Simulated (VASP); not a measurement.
Input of a VASP 6.6.1 run:

File INCAR:

```
PREC = Accurate
ENCUT = 520
EDIFF = 1E-6
ISMEAR = -1
SIGMA = 0.069
LREAL = Auto
LASPH = T
NELM = 100
ALGO = Normal
ISIF = 2
LWAVE = F
LCHARG = F
GGA = PS
NBANDS = 66
```

Contents of KPOINTS:

```
regular mesh
0
Gamma
  2 2 2
```

The input POSCAR:

```
Li2S
1.0
    0.0000000000      5.6905884330      5.6905884330
    5.6905884330      0.0000000000      5.6905884330
    5.6905884330      5.6905884330      0.0000000000
S Li
8 16
Direct
    0.0080624351     -0.0025347115     -0.0013836882
    0.0007985993      0.0043922523      0.5004521999
   -0.0056014418      0.4925249002      0.0039726120
    0.0131544393      0.5113452737      0.4929629920
    0.5126425034     -0.0204287309      0.0097836104
    0.4901049396      0.0115117269      0.4895109764
    0.4882047846      0.4995377075      0.0077318015
    0.5068401157      0.5075679842      0.4917304305
    0.1344802930      0.0998759630      0.1305952818
    0.3716869573      0.3863026690      0.3882395513
    0.1537998241      0.0891432417      0.6073002011
    0.3926977897      0.3686180304      0.8553218278
    0.1368299622      0.6301082994      0.1305578516
    0.3705983177      0.8775936898      0.3845805273
    0.1410941082      0.6217477404      0.6170324109
    0.3820292094      0.8753108854      0.8717560685
    0.6269037099      0.1306928113      0.1265703905
    0.8742080118      0.3808862696      0.3763725009
    0.5997442163      0.1270897568      0.6416651886
    0.9079757851      0.3752997647      0.8633514017
    0.5878272589      0.6265093746      0.1140674655
    0.8617025388      0.8865785251      0.3540369373
    0.6123849126      0.6096136702      0.6282047177
    0.8372294985      0.8937127610      0.8874040988
```

Potentials or basis: VASP PAW PBE potentials, release 64 (S, Li_sv).

Command:

```bash
$ cat potpaw_PBE.64/S/POTCAR potpaw_PBE.64/Li_sv/POTCAR > POTCAR
$ mpirun -np 1 vasp_std > vasp.out
```

Question: Predict the largest force.

Answer: 1.529 eV/Å.

Question: Estimate the band gap on the k mesh.

Answer: 2.73 eV.

Forces in eV/Å, atoms in the order of the input:
```
S   -0.155 -0.403  0.036
S   -0.119 -0.255 -0.457
S    0.096  0.243  0.497
S    0.062 -0.250 -0.581
S    0.772 -1.080 -0.332
S   -0.100  0.847  0.264
S   -0.801 -0.274  0.051
S   -0.180 -0.022 -0.420
Li   0.414 -0.095  0.246
Li  -0.402 -0.189 -0.263
Li   1.063 -0.256 -0.145
Li   0.620  0.061 -0.482
Li  -0.188 -0.392 -0.370
Li  -0.363 -0.182  0.031
Li   0.571 -0.179 -0.127
Li  -0.125 -0.237 -0.134
Li   0.008 -0.161  0.084
Li  -0.307  0.042  0.176
Li  -0.472  0.077  0.352
Li  -0.155 -0.278 -0.336
Li   0.156  1.024  0.685
Li   0.232  0.576 -0.107
Li   0.393  0.459  0.664
Li  -1.020  0.923  0.667
```

Caveat: the k points lie up to 0.48 Å⁻¹ apart; the atoms stand as in a frame of molecular dynamics; the structure was generated, so it needn't be the stable form of Li2S; the PAW data sets were made with another functional, which shifts forces and pressure a little.

The PBEsol single point behind this (24 atoms in its input) took 2.8 min of wall time on one MPI rank of Intel Xeon 6975P-C (Granite Rapids). The host was shared with other jobs, which can slow a run.
